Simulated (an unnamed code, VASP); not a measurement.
# P in VASP and in the unnamed code

The input INCAR:

```
SYSTEM = P
PREC = Accurate ; ENCUT = 520
EDIFF = 1E-6 ; ISMEAR = 0
SIGMA = 0.15 ; LREAL = .FALSE.
LASPH = .TRUE. ; NELM = 60
ALGO = Normal ; ISIF = 2
LWAVE = .FALSE. ; LCHARG = .FALSE.
GGA = PS ; IVDW = 12
NBANDS = 8
```

File KPOINTS:

```
Automatic mesh
0
G
  12 12 12
  0 0 0
```

POSCAR

```
P
1.0
    4.4865501003      0.0000000000      0.0000000000
    0.0000000000      4.4865501003      0.0000000000
    0.0000000000      0.0000000000      4.3780000000
P
1
Direct
    0.0000000000      0.0000000000      0.0000000000
```

Input for the unnamed code:

```yaml
crystal:
  lattice:
    - [4.4865501003, 0.0, 0.0]
    - [0.0, 4.4865501003, 0.0]
    - [0.0, 0.0, 4.378]
  atoms:
    - { symbol: P, position: [0.0, 0.0, 0.0] }
basis:
  ecutwfc: 420
kpoints:
  mp_grid: { grid: [12, 12, 12] }
hamiltonian:
  xc: pbesol
  dispersion: d3bj
scf:
  occupations: { method: gaussian, width: 0.15 }
output:
  forces: true
  stress: true
  eigenvalues: true
  write_density: true
  write_potential: true
  elf: true
  volumetric_format: npy
```

Change from the starting cell: strain +0.050 along x and y, +0.000 along z, atoms carried along.

Alike in both runs: task single point; functional PBEsol; dispersion D3(BJ); k mesh 12 × 12 × 12; occupations gaussian, width 0.15 eV; no spin polarisation.

|  | VASP | unnamed code |
| --- | --- | --- |
| version | VASP 6.6.1 | unnamed code |
| potentials or method | VASP PAW PBE potentials, release 64 (P) | scalar-relativistic, plane waves, PAW |
| plane-wave cutoff (eV) | 520 | 420 |
| valence electrons in the cell | 5 | 5 |

```csv
,VASP,unnamed code,unnamed code less VASP
gap on the k mesh at the Fermi level (eV),none,none,-
pressure (GPa),-3.2,-3.2,+0.01
"traceless stress, the component that is largest in VASP (GPa)",-0.24,-0.24,0.000
```

VASP's potentials were made for PBE, not for PBEsol. A gap of «none» marks a metal or a gap that the smearing closes. The unnamed code's warnings: xc potential rough in thin density.

Run times:

- unnamed code: 5.2 s of wall time on 1 thread of an Intel Xeon Platinum 8488C (Sapphire Rapids), started by `dft run input.yaml --threads 1 --pin off --max-ram 2560MiB --backend cpu --events-out ev --progress --plain --runs-dir out`.

Each time is that of a single run on a host shared with other jobs, which can slow it. A run may also have computed things that aren't shown. The unnamed code was a development build.
